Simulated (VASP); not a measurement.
PtS2: single point with PBE+D4

PtS2, a sheet with vacuum:

```
S Pt
1.0
     3.53916    0.00000    0.00000
    -1.76958    3.06500    0.00000
     0.00000    0.00000   28.72000
S Pt
2 1
Direct
  0.33333 0.66667 0.24334
  0.66667 0.33333 0.32978
  0.00000 0.00000 0.28656
```

```
Program                : VASP 6.6.1
Task                   : single point
Functional             : PBE
Dispersion             : D4
Potentials or basis    : VASP PAW PBE potentials, release 64 (S, Pt)
Cutoff                 : 400 eV
k mesh                 : 12 × 12 × 1
Occupations            : gaussian, width 0.03 eV
Spin                   : no spin polarisation
Dipole correction      : yes
Further INCAR settings : ALGO = Normal; EDIFF = 1e-06; NBANDS = 18; NELMDL = -8
```

```json
{"Largest force": "0.047 eV/Å", "Band gap on the k mesh": "1.83 eV (least direct gap 1.98 eV)", "Dispersion energy per atom": "-0.309 eV"}
```

Forces in eV/Å, atoms in the order of the input:
```
S    0.000  0.000  0.047
S    0.000  0.000 -0.047
Pt   0.000  0.000  0.000
```

Levels at points of the mesh, in eV from the valence-band top:
```tsv
k point	band 7	band 8	band 9	band 10	band 11	band 12	band 13	band 14	band 15	band 16
(0.00, 0.00, 0.00)	-2.87	-0.82	-0.70	-0.22	-0.22	3.26	3.26	5.44	5.80	6.24
(0.50, 0.00, 0.00)	-2.14	-2.11	-1.95	-1.67	-1.43	2.91	3.04	5.56	6.79	8.45
```

It took 92 s on 1 thread of Intel(R) Xeon(R) Processor (Emerald Rapids) (shared host), peak memory 0.35 GiB.

Caveat: spin-orbit coupling is left out, which moves the levels of the heavy elements.
